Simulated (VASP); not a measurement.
Al5Ga3As8:

```
Al Ga As
1.0
    11.33748    0.00000    0.00000
     0.00000   11.33748    0.00000
     0.00000    0.00000   11.33748
Al Ga As
20 12 32
Direct
  0.00054 0.99984 0.99868
  0.00157 0.99900 0.49847
  0.99987 0.49930 0.50052
  0.49907 0.00299 0.99874
  0.49889 0.00033 0.50034
  0.25082 0.25338 0.99881
  0.24818 0.25017 0.49676
  0.25117 0.74779 0.99746
  0.25183 0.74912 0.50239
  0.75111 0.24992 0.00077
  0.75143 0.24965 0.50082
  0.74923 0.74958 0.99995
  0.75319 0.75055 0.49821
  0.25014 0.99924 0.74955
  0.24934 0.50157 0.25156
  0.25156 0.50322 0.74931
  0.74895 0.00252 0.75156
  0.74910 0.49948 0.24746
  0.75184 0.50005 0.74989
  0.49880 0.25134 0.24966
  0.00235 0.49811 0.00139
  0.50174 0.49921 0.99878
  0.50137 0.49979 0.50051
  0.24749 0.00053 0.25230
  0.74970 0.99860 0.25036
  0.00006 0.24984 0.25222
  0.99822 0.24965 0.75053
  0.00047 0.75107 0.24992
  0.00066 0.75218 0.75199
  0.50098 0.24924 0.75152
  0.49588 0.75168 0.24729
  0.50008 0.75035 0.74757
  0.12773 0.12743 0.12422
  0.12724 0.12629 0.62482
  0.12232 0.62289 0.12478
  0.12482 0.62553 0.62322
  0.62425 0.12633 0.12571
  0.62383 0.12359 0.62413
  0.62440 0.62365 0.12508
  0.62445 0.62579 0.62708
  0.37451 0.37615 0.12539
  0.37554 0.37566 0.62354
  0.37337 0.87447 0.12647
  0.37958 0.87446 0.62524
  0.87290 0.37517 0.12828
  0.87451 0.37384 0.62798
  0.87206 0.87549 0.12620
  0.87404 0.87386 0.62644
  0.37714 0.12476 0.37503
  0.37784 0.12710 0.87577
  0.37799 0.62455 0.37436
  0.37344 0.62490 0.87749
  0.87382 0.12619 0.37363
  0.87436 0.12464 0.87606
  0.87722 0.62505 0.37698
  0.87649 0.62311 0.87336
  0.12452 0.37260 0.37363
  0.12625 0.37598 0.87403
  0.12837 0.87394 0.37801
  0.12255 0.87650 0.87188
  0.62318 0.37565 0.37411
  0.62496 0.37619 0.87472
  0.62250 0.87404 0.37542
  0.62555 0.87546 0.87391
```

* Program: VASP 6.6.1
* Task: relaxation of volume and atoms at fixed shape
* Functional: PBEsol
* Potentials or basis: VASP PAW PBE potentials, release 64 (Al, Ga_d, As)
* Cutoff: 600 eV
* k mesh: 1 × 1 × 1, shifted
* Occupations: fermi-dirac, width 0.05 eV
* Spin: no spin polarisation

At the start: pressure 0.3 GPa; volume 22.77 Å³/atom.

Task: Where does the relaxation end?

Result: Over 11 steps the energy falls by 4.8 meV/atom and the volume is 22.85 Å³/atom (+0.4 %); space group P1 (No. 1, to 0.1 Å) before and after.

The path:
| step | energy change (eV) | largest force (eV/Å) | pressure (GPa) | volume (Å³) |
| --- | --- | --- | --- | --- |
| 1 | 0.0000 | 0.7070 | 0.33 | 1457.30 |
| 2 | -0.2702 | 0.1496 | -0.21 | 1467.17 |
| 3 | -0.2763 | 0.1251 | -0.29 | 1468.92 |
| 4 | -0.2924 | 0.1049 | 0.12 | 1460.36 |
| 5 | -0.2924 | 0.1048 | 0.13 | 1460.30 |
| 6 | -0.2990 | 0.0695 | 0.04 | 1461.90 |
| 7 | -0.3011 | 0.0637 | -0.02 | 1463.24 |
| 8 | -0.3043 | 0.0438 | -0.01 | 1463.04 |
| 9 | -0.3058 | 0.0437 | 0.00 | 1462.82 |
| 10 | -0.3059 | 0.0476 | 0.00 | 1462.78 |
| 11 | -0.3076 | 0.0215 | 0.01 | 1462.67 |

Final structure:
```
CELL_PARAMETERS angstrom
11.35139 0.00000 0.00000
0.00000 11.35139 0.00000
0.00000 0.00000 11.35139
ATOMIC_POSITIONS crystal
Al 0.00009 0.99992 0.00063
Al 0.00031 0.99978 0.50009
Al 0.00008 0.49969 0.50016
Al 0.49982 0.00027 0.00021
Al 0.50010 0.99989 0.49966
Al 0.25043 0.25078 0.99989
Al 0.25009 0.25013 0.49971
Al 0.24947 0.75001 0.99968
Al 0.25095 0.75006 0.50020
Al 0.75016 0.24988 0.00032
Al 0.75028 0.24995 0.49993
Al 0.75029 0.75007 0.00027
Al 0.75034 0.75026 0.49942
Al 0.25034 0.00050 0.75007
Al 0.24973 0.50052 0.25012
Al 0.25039 0.50065 0.74970
Al 0.74990 0.00038 0.75027
Al 0.74991 0.50093 0.25028
Al 0.75054 0.49991 0.75025
Al 0.49975 0.25057 0.24994
Ga 0.00032 0.49953 0.00036
Ga 0.50028 0.50034 0.99962
Ga 0.50099 0.50027 0.50033
Ga 0.24925 0.00026 0.25025
Ga 0.74971 0.99967 0.25012
Ga 0.99968 0.24942 0.25000
Ga 0.00027 0.24980 0.75038
Ga 0.99999 0.75057 0.25007
Ga 0.99997 0.75019 0.75021
Ga 0.50027 0.25081 0.74965
Ga 0.49917 0.75035 0.24905
Ga 0.50071 0.74980 0.75040
As 0.12538 0.12532 0.12482
As 0.12531 0.12530 0.62489
As 0.12457 0.62538 0.12498
As 0.12503 0.62537 0.62481
As 0.62508 0.12495 0.12538
As 0.62507 0.12520 0.62480
As 0.62481 0.62536 0.12464
As 0.62577 0.62523 0.62505
As 0.37494 0.37600 0.12476
As 0.37525 0.37549 0.62453
As 0.37375 0.87556 0.12481
As 0.37558 0.87508 0.62551
As 0.87486 0.37520 0.12538
As 0.87525 0.37453 0.62522
As 0.87480 0.87523 0.12550
As 0.87472 0.87515 0.62510
As 0.37475 0.12490 0.37482
As 0.37527 0.12579 0.87491
As 0.37571 0.62491 0.37516
As 0.37530 0.62518 0.87513
As 0.87483 0.12427 0.37491
As 0.87531 0.12498 0.87542
As 0.87550 0.62527 0.37517
As 0.87563 0.62496 0.87554
As 0.12484 0.37479 0.37484
As 0.12526 0.37529 0.87473
As 0.12550 0.87492 0.37510
As 0.12494 0.87554 0.87488
As 0.62544 0.37526 0.37515
As 0.62523 0.37516 0.87512
As 0.62481 0.87463 0.37439
As 0.62528 0.87517 0.87555
```

Caveat: the PAW data sets were made with another functional, which shifts forces and pressure a little.

The PBEsol cell relaxation behind this (64 atoms in its input) took 23 min of wall time on one NVIDIA H100 GPU, with one MPI rank of AMD EPYC 7R13 (Zen 3). Launch command: `mpirun -np 1 vasp_std > vasp.out`. The host and GPU were shared, so the time is rough.
